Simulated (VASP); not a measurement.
A run of VASP 6.6.1 is set up as follows.

Contents of INCAR:

```
SYSTEM = TaCl2F
PREC = Accurate
ENCUT = 600
EDIFF = 1E-6
ISMEAR = 0
SIGMA = 0.15
LREAL = .FALSE.
LASPH = .TRUE.
NELM = 120
ALGO = Normal
ISIF = 2
LWAVE = .FALSE.
LCHARG = .FALSE.
GGA = PE
NBANDS = 24
GGA_COMPAT = .FALSE.
```

KPOINTS

```
regular mesh
0
G
  4 4 2
  0 0 0
```

File POSCAR:

```
TaCl2F
1.0
    4.3589255082      0.0000000034      0.0000000000
   -2.1794627570      3.7749402216      0.0000000000
    0.0000000000      0.0000000000      4.1213945938
Ta Cl F
1 2 1
Direct
    0.0000000000      0.0000000000      0.0000000000
    0.6666666667      0.3333333333      0.8063462020
    0.3333333333      0.6666666667      0.1936537980
    0.0000000000      0.0000000000      0.5000000000
```

Potentials or basis: VASP PAW PBE potentials, release 64 (Ta_pv, Cl, F).

Run with:

```console
$ cat potpaw_PBE.64/Ta_pv/POTCAR potpaw_PBE.64/Cl/POTCAR potpaw_PBE.64/F/POTCAR > POTCAR
$ mpirun -np 1 vasp_std > vasp.out
```

**Question.** Predict the pressure.

**Answer.** 0.5 GPa.

**Question.** Predict the band gap on the k mesh.

**Answer.** Zero (bands 16 and 17 overlap by 1.14 eV).

**Question.** What does it give for the largest force?

**Answer.** 0.021 eV/Å.

Forces in eV/Å, atoms in the order of the input:
```
Ta   0.000  0.000  0.000
Cl   0.000  0.000 -0.021
Cl   0.000  0.000  0.021
F    0.000  0.000  0.000
```

Caveat: the k points lie up to 0.76 Å⁻¹ apart, too coarse for converged energies and pressures of a metal; spin-orbit coupling is left out, which moves the levels of the heavy elements.

Cost: the PBE single point behind this (4 atoms in its input) took 8.9 s of wall time on one MPI rank of Intel Xeon 8481C. The host was shared with other jobs, which can slow a run.
